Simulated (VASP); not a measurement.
# Ga2AsP (R3m) in VASP: notebook

Ga2AsP is run at these levels: PBEsol, r2SCAN; tasks: single point, relaxation of cell and atoms.

Everything below comes from runs of VASP 6.6.1. Logs are shortened: lines on timing, memory, paths and dates and some standing lists are left out, and cuts for length are marked.

### 1 The cell of the first run

It takes space group R3m (No. 160, trigonal). Conventional cell: a = 3.922 Å, b = 3.922 Å, c = 19.223 Å, α = 90.00°, β = 90.00°, γ = 120.00°. Ga (site symmetry 3m) has 3 P at 2.39 Å and 1 As at 2.45 Å within 3.2 Å. Ga (site symmetry 3m) has 1 P at 2.36 Å and 3 As at 2.42 Å within 3.1 Å. Within 3.1 Å of P (site symmetry 3m) lie 4 Ga at 2.36 to 2.39 Å. As (site symmetry 3m) has 4 Ga at 2.42 to 2.45 Å within 3.2 Å.

### 2 Single point, PBEsol

INCAR reads:

```
SYSTEM = Ga2AsP
ALGO = Normal
EDIFF = 1E-6
ENCUT = 520
GGA = PS
ISIF = 2
ISMEAR = -1
LASPH = .True.
LCHARG = .False.
LREAL = .False.
LWAVE = .False.
NBANDS = 26
NELM = 100
PREC = Accurate
SIGMA = 0.02
```

KPOINTS reads:

```
k-points
0
Gamma
  8 8 8
  0 0 0
```

POSCAR reads:

```
Ga2AsP
1.0
    1.9611611627      1.1322769252      6.4077655030
   -1.9611611627      1.1322769252      6.4077655030
    0.0000000000     -2.2645538504      6.4077655030
Ga P As
2 1 1
Direct
    0.9975048382      0.9975048382      0.9975048382
    0.5025632547      0.5025632547      0.5025632547
    0.6251139113      0.6251139113      0.6251139113
    0.1248179858      0.1248179858      0.1248179858
```

Potentials or basis: VASP PAW PBE potentials, release 64 (Ga_d, P, As).

Command:

```bash
$ cat potpaw_PBE.64/Ga_d/POTCAR potpaw_PBE.64/P/POTCAR potpaw_PBE.64/As/POTCAR > POTCAR
$ mpirun -np 1 vasp_std > vasp.out
```

OUTCAR:

```text
SYSTEM = Ga2AsP
   EDIFF = 1E-6
   ENCUT = 520
   GGA = PS
   ISIF = 2
   ISMEAR = -1
   LASPH = .True.
   LREAL = .False.
   NELM = 100
   PREC = Accurate

 ion  position               nearest neighbor table
   1  0.998  0.998  0.998-   3 2.39   3 2.39   3 2.39   4 2.45
   2  0.503  0.503  0.503-   3 2.36   4 2.42   4 2.42   4 2.42
   3  0.625  0.625  0.625-   2 2.36   1 2.39   1 2.39   1 2.39
   4  0.125  0.125  0.125-   2 2.42   2 2.42   2 2.42   1 2.45

  LATTYP: Found a trigonal (rhomboedric) cell.
 ALAT       =     6.7961505930
 COS(alpha) =     0.8334553919

  Lattice vectors:

 A1 = (   1.9611611627,   1.1322769252,   6.4077655030)
 A2 = (  -1.9611611627,   1.1322769252,   6.4077655030)
 A3 = (   0.0000000000,  -2.2645538504,   6.4077655030)

Analysis of symmetry for initial positions (statically):
=====================================================================
 Subroutine PRICEL returns:
 Original cell was already a primitive cell.

 Routine SETGRP: Setting up the symmetry group for a
 trigonal (rhombohedral) supercell.

 Subroutine GETGRP returns: Found  6 space group operations
 (whereof  6 operations were pure point group operations)
 out of a pool of 12 trial point group operations.

The static configuration has the point symmetry C_3v.

Analysis of symmetry for dynamics (positions and initial velocities):
=====================================================================
 Subroutine PRICEL returns:
 Original cell was already a primitive cell.

 Routine SETGRP: Setting up the symmetry group for a
 trigonal (rhombohedral) supercell.

 Subroutine GETGRP returns: Found  6 space group operations
 (whereof  6 operations were pure point group operations)
 out of a pool of 12 trial point group operations.

The dynamic configuration has the point symmetry C_3v.

 Subroutine INISYM returns: Found  6 space group operations
 (whereof  6 operations are pure point group operations),
 and found     1 'primitive' translations

----------------------------------------------------------------------------------------

                                     Primitive cell

  volume of cell :      85.3736

  direct lattice vectors                    reciprocal lattice vectors
     1.961161163  1.132276925  6.407765503     0.254951000  0.147196029  0.052020214
    -1.961161163  1.132276925  6.407765503    -0.254951000  0.147196029  0.052020214
     0.000000000 -2.264553850  6.407765503     0.000000000 -0.294392057  0.052020214

  length of vectors
     6.796150593  6.796150593  6.796150593     0.298952816  0.298952816  0.298952816

  position of ions in fractional coordinates (direct lattice)
     0.997504838  0.997504838  0.997504838
     0.502563255  0.502563255  0.502563255
     0.625113911  0.625113911  0.625113911
     0.124817986  0.124817986  0.124817986

  ion indices of the primitive-cell ions
   primitive index   ion index
                 1           1
                 2           2
                 3           3
                 4           4

----------------------------------------------------------------------------------------

 KPOINTS: k-points

Automatic generation of k-mesh.
 Grid dimensions read from file:
 generate k-points for:    8    8    8

 Generating k-lattice:

  Cartesian coordinates                     Fractional coordinates (reciprocal lattice)
     0.031868875  0.018399504  0.006502527     0.125000000 -0.000000000  0.000000000
    -0.031868875  0.018399504  0.006502527    -0.000000000  0.125000000  0.000000000
     0.000000000 -0.036799007  0.006502527     0.000000000  0.000000000  0.125000000

  Length of vectors
     0.037369102  0.037369102  0.037369102

  Shift w.r.t. Gamma in fractional coordinates (k-lattice)
     0.000000000  0.000000000  0.000000000

 Subroutine IBZKPT returns following result:
 ===========================================

 Found     65 irreducible k-points:

 Following reciprocal coordinates:
            Coordinates               Weight
  0.000000  0.000000  0.000000      1.000000
  0.125000 -0.000000  0.000000      6.000000
  0.250000 -0.000000  0.000000      6.000000
  0.375000 -0.000000 -0.000000      6.000000
  0.500000 -0.000000  0.000000      3.000000
  0.125000  0.125000  0.000000      6.000000
[... 16 lines left out ...]
  0.250000  0.125000  0.125000      6.000000
  0.375000  0.125000  0.125000      6.000000
 [... further k-points ...]
   k-points           NKPTS =     65   k-points in BZ     NKDIM =     65   number of bands    NBANDS=     26
   number of dos      NEDOS =    301   number of ions     NIONS =      4
   total plane-waves  NPLWV = 157464
   dimension x,y,z NGX =    54 NGY =   54 NGZ =   54
   dimension x,y,z NGXF=   108 NGYF=  108 NGZF=  108
   ions per type =               2   1   1
   NGX,Y,Z   is equivalent  to a cutoff of  13.21, 13.21, 13.21 a.u.
   NGXF,Y,Z  is equivalent  to a cutoff of  26.42, 26.42, 26.42 a.u.
 SYSTEM =  Ga2AsP
   PREC   = accura    normal or accurate (medium, high low for compatibility)
   ISTART =      0    job   : 0-new  1-cont  2-samecut
   ICHARG =      2    charge: 1-file 2-atom 10-const
   ISPIN  =      1    spin polarized calculation?
   LNONCOLLINEAR =      F non collinear calculations
   LSORBIT =      F    spin-orbit coupling
   LASPH  =      T    aspherical Exc in radial PAW
   ENCUT  =  520.0 eV  38.22 Ry    6.18 a.u.  12.64 12.64 12.64*2*pi/ulx,y,z
   NELM   =    100;   NELMIN=  2; NELMDL= -5     # of ELM steps
   EDIFF  = 0.1E-05   stopping-criterion for ELM
   LREAL  =      F    real-space projection
   EDIFFG = 0.1E-04   stopping-criterion for IOM
   NSW    =      0    number of steps for IOM
   IBRION =     -1    ionic relax: 0-MD 1-quasi-New 2-CG
   NFREE  =      0    steps in history (QN), initial steepest desc. (CG)
   ISIF   =      2    stress and relaxation
   ISYM   =      2    0-nonsym 1-usesym 2-fastsym
   POTIM  = 0.5000    time-step for ionic-motion
   TEBEG  =    0.0;   TEEND  =   0.0 temperature during run
   PSTRESS=    0.0 pullay stress
   NELECT =      36.0000    total number of electrons
   NUPDOWN=      -1.0000    fix difference up-down
   EMIN   =  10.00;   EMAX   =-10.00  energy-range for DOS
   EFERMI =   0.00;   METHOD = LEGACY
   ISMEAR =    -1;   SIGMA  =   0.02  broadening in eV -4-tet -1-fermi 0-gaus
   EFERMI_NEDOS =   21; number of points for ismear=-14 and -15
   IALGO  =     38    algorithm
   IMIX   =      4    mixing-type and parameters
     AMIX     =   0.40;   BMIX     =  1.00
     AMIX_MAG =   1.60;   BMIX_MAG =  1.00
  volume/ion in A,a.u.               =      21.34       144.03
  Fermi-wavevector in a.u.,A,eV,Ry     =   1.227631  2.319886 20.505028  1.507077
  Thomas-Fermi vector in A             =   2.362587
   LORBIT       =      0    0 simple, 1 ext, 2 COOP (PROOUT), +10 PAW based schemes
   GGA     = PS    functional components
   LHFCALC =     F    Hartree Fock is set to
   AEXX    =    0.0000 exact exchange contribution
   IVDW    =     0    specifies the selected vdW correction
   LEPSILON=     F    determine dielectric tensor
   LRPA    =     F    only Hartree local field effects (RPA)
 non-spin polarized calculation
  energy-cutoff  :      520.00
  volume of cell :       85.37
 maximum number of plane-waves:      2322
 NGX is ok and might be reduce to    54
   NGX = 25   NGY = 25   NGZ = 25

 number of electron      36.0000005 magnetization

 Free energy of the ion-electron system (eV)
  ---------------------------------------------------
  ext. energy  EPLUGINS =         0.00000000
  ---------------------------------------------------
  free energy    TOTEN  =       -18.97211810 eV

  energy without entropy =      -18.97211810  energy(sigma->0) =      -18.97211810

 E-fermi :   4.6890     XC(G=0):  -9.9074

 val. band max:        4.2868681740   @ k =   0.0000   0.0000   0.0000
 cond. band min:       5.2464816618   @ k =   0.0000   0.0000   0.0000
 fundamental gap:      0.9596134878
 Fermi energy:         4.6890362591

 k-point     1 :       0.0000    0.0000    0.0000
  band No.  band energies     occupation
      1     -10.6005      2.00000
      2     -10.5358      2.00000
      3     -10.5358      2.00000
      4     -10.4622      2.00000
      5     -10.4622      2.00000
      6     -10.4328      2.00000
[... 18 lines left out ...]
     25       8.8592      0.00000
     26      11.9802      0.00000

 k-point     2 :       0.1250   -0.0000    0.0000
  band No.  band energies     occupation
      1     -10.6005      2.00000
      2     -10.5420      2.00000
      3     -10.5309      2.00000
      4     -10.4646      2.00000
      5     -10.4609      2.00000
      6     -10.4326      2.00000
[... 18 lines left out ...]
     25       9.4099      0.00000
     26      12.3625      0.00000

 k-point     3 :       0.2500   -0.0000    0.0000
  band No.  band energies     occupation
      1     -10.6053      2.00000
      2     -10.5529      2.00000
      3     -10.5199      2.00000
      4     -10.4697      2.00000
      5     -10.4570      2.00000
      6     -10.4400      2.00000
[... 18 lines left out ...]
     25      10.6837      0.00000
     26      11.5897      0.00000

 k-point     4 :       0.3750   -0.0000   -0.0000
  band No.  band energies     occupation
      1     -10.6162      2.00000
      2     -10.5597      2.00000
      3     -10.5106      2.00000
      4     -10.4747      2.00000
      5     -10.4514      2.00000
      6     -10.4497      2.00000
[... 18 lines left out ...]
     25      11.5429      0.00000
     26      11.5458      0.00000
[... 496 lines left out ...]
      1     -10.5994      2.00000
      2     -10.5356      2.00000
      3     -10.5356      2.00000
      4     -10.4619      2.00000
      5     -10.4619      2.00000
      6     -10.4349      2.00000
[... 18 lines left out ...]
     25       8.8858      0.00000
     26      12.0138      0.00000

 k-point    23 :       0.2500    0.1250    0.1250
  band No.  band energies     occupation
      1     -10.5990      2.00000
      2     -10.5422      2.00000
      3     -10.5304      2.00000
      4     -10.4647      2.00000
      5     -10.4603      2.00000
      6     -10.4351      2.00000
[... 18 lines left out ...]
     25       9.3745      0.00000
     26      11.9987      0.00000

 k-point    24 :       0.3750    0.1250    0.1250
  band No.  band energies     occupation
      1     -10.6044      2.00000
      2     -10.5539      2.00000
      3     -10.5193      2.00000
      4     -10.4704      2.00000
      5     -10.4566      2.00000
      6     -10.4407      2.00000
[... 18 lines left out ...]
     25      10.5121      0.00000
     26      11.0154      0.00000

 [... further k-points ...]
[... 5 lines left out ...]
  --------------------------------------------------------------------------------------
  -------------------------------------------------------------------------------------
  Total        0.0331137      0.0331137      0.0299280     -0.0000000     -0.0000000     -0.0000000
  in kB        0.6214327      0.6214327      0.5616487     -0.0000000     -0.0000000     -0.0000000
  external PRESSURE =       0.6015047 kB  Pullay stress =       0.0000000 kB

 VOLUME and BASIS-vectors are now :
 -----------------------------------------------------------------------------
  energy-cutoff  :      520.00
  volume of cell :       85.37
      direct lattice vectors                 reciprocal lattice vectors
     1.961161163  1.132276925  6.407765503     0.254951000  0.147196029  0.052020214
    -1.961161163  1.132276925  6.407765503    -0.254951000  0.147196029  0.052020214
     0.000000000 -2.264553850  6.407765503     0.000000000 -0.294392057  0.052020214

 POSITION                                       TOTAL-FORCE (eV/Angst)
 -----------------------------------------------------------------------------------
      0.00000      0.00000     19.17533         0.000000      0.000000     -0.015164
      0.00000      0.00000      9.66092         0.000000      0.000000      0.018853
      0.00000      0.00000     12.01675         0.000000     -0.000000     -0.001640
      0.00000      0.00000      2.39941         0.000000      0.000000     -0.002048
 -----------------------------------------------------------------------------------
    total drift:                               -0.000000      0.000000     -0.000037

  FREE ENERGIE OF THE ION-ELECTRON SYSTEM (eV)
  ---------------------------------------------------
  free  energy   TOTEN  =       -18.9721180985 eV

  energy  without entropy=      -18.9721180985  energy(sigma->0) =      -18.97211810
```

Run time: 4.6 min. Hardware: 1 thread of Intel Xeon 6975P-C (Granite Rapids), shared host; peak memory 0.47 GiB.

Results:

```yaml
Free_energy: -18.9721 eV
Pressure: 0.1 GPa
Largest_force: 0.019 eV/Å
Band_gap_on_the_k_mesh: 0.96 eV
```

Forces on the atoms (eV/Å):
```
Ga   0.000  0.000 -0.015
Ga   0.000  0.000  0.019
P    0.000  0.000 -0.002
As   0.000  0.000 -0.002
```

Caveat: the PAW data sets were made with another functional, which shifts forces and pressure a little. A k mesh can miss the band edges.

[end of part 1 of 2]
